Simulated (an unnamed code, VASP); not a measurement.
Ag in VASP and in the unnamed code

```xyz
3
Lattice="-2.8645 2.8645 2.8645 2.8645 -2.8645 2.8645 2.8645 2.8645 -2.8645" Properties=species:S:1:pos:R:3 pbc="T T T"
Ag    2.8645    0.0000    0.0000
Ag    0.0000    2.8645    0.0000
Ag    0.0000    0.0000    2.8645
```

Alike in both runs: task relaxation of cell and atoms; functional PBE; k mesh 4 × 4 × 4; occupations gaussian, width 0.1 eV; no spin polarisation.

|  | VASP | unnamed code |
| --- | --- | --- |
| version | VASP 6.6.1 | unnamed code |
| potentials or method | VASP PAW PBE potentials, release 64 (Ag), cutoff 600 eV | scalar-relativistic, plane waves, PAW |
| valence electrons in the cell | 33 | 57 |

|  | VASP | unnamed code | unnamed code less VASP |
| --- | --- | --- | --- |
| gap on the k mesh at the Fermi level, each at its own relaxed structure (eV) | none | none | - |
| relaxed volume (Å³/atom) | 25.49 | 25.41 | -0.078 |
| relaxed length of the cell vector where the two differ most in proportion (Å) | 4.631 | 4.626 | -0.0047 |

A gap of «none» marks a metal or a gap that the smearing closes. VASP's potentials hold 33 valence electrons a cell and the unnamed code's 57, so a difference there can come from the potentials and not from the codes.

The k mesh is coarse, so the values compare programs but aren't converged. Noted on VASP's run: the volume moved by over 15 %.

Run times:

- unnamed code: 6.3 s of wall time on 1 thread of an Intel Xeon Platinum 8488C (Sapphire Rapids), started by `dft run input.yaml --threads 1 --pin off --max-ram 2560MiB --backend cpu --events-out ev --progress --plain --runs-dir out`.

Each run was timed once on a shared host, so it is rough. The unnamed code's time covers its whole relaxation, of 5 steps. The unnamed code was a development build. These times show the scale of the cost.
